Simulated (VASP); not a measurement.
Wanted: the native input for a VASP 6.6.1 run.

| Quantity | Value |
| --- | --- |
| Task | single point |
| Functional | PBE |
| Potentials or basis | VASP PAW PBE potentials, release 64 (Ru_pv) |
| Cutoff | 400 eV |
| k mesh | 14 × 14 × 1 |
| Occupations | fermi-dirac, width 0.02 eV |
| Spin | no spin polarisation |
| Dipole correction | yes |
| Further INCAR settings | ALGO = Normal; EDIFF = 1e-06; NBANDS = 13; NELMDL = -8 |

The structure of Ru lies in POSCAR:

```
Ru
1.0
    2.3788461783      0.0000000000      0.0000000000
    0.0000000000      2.3788461783      0.0000000000
    0.0000000000      0.0000000000     23.8000000000
Ru
1
Direct
    0.0000000000      0.0000000000      0.4621848740
```

The input as run:

INCAR

```
SYSTEM = Ru
ALGO     = Normal         ! electronic algorithm
DIPOL    = 0.5 0.5 0.462
EDIFF    = 1E-6           ! SCF threshold, eV
ENCUT    = 400            ! plane-wave cutoff, eV
GGA      = PE             ! functional
GGA_COMPAT= .False.      
IDIPOL   = 3            
ISIF     = 2              ! what is computed and relaxed
ISMEAR   = -1             ! smearing method
LASPH    = .True.         ! aspherical terms in the spheres
LCHARG   = .True.         ! write CHGCAR
LDIPOL   = .True.       
LELF     = .True.         ! ELF
LREAL    = .False.        ! projectors in reciprocal space
LVACPOTAV= .True.       
LVHAR    = .True.       
LWAVE    = .False.        ! write WAVECAR
NBANDS   = 13             ! bands
NELM     = 120            ! most SCF steps
NELMDL   = -8           
PREC     = Accurate       ! precision mode
SIGMA    = 0.02           ! smearing width, eV
```

KPOINTS

```
k-points
0
Gamma
  14 14 1
  0 0 0
```

Potentials or basis: VASP PAW PBE potentials, release 64 (Ru_pv).

Launch:

```console
$ cat potpaw_PBE.64/Ru_pv/POTCAR > POTCAR
$ mpirun -np 1 vasp_std > vasp.out
```

Results of the run:

```json
{
 "Band gap on the k mesh": "zero (bands 7 and 8 overlap by 1.80 eV)"
}
```

Run time: 90 s on 1 thread of Intel Xeon 8481C, with other jobs on the host, peak memory 0.2 GiB.
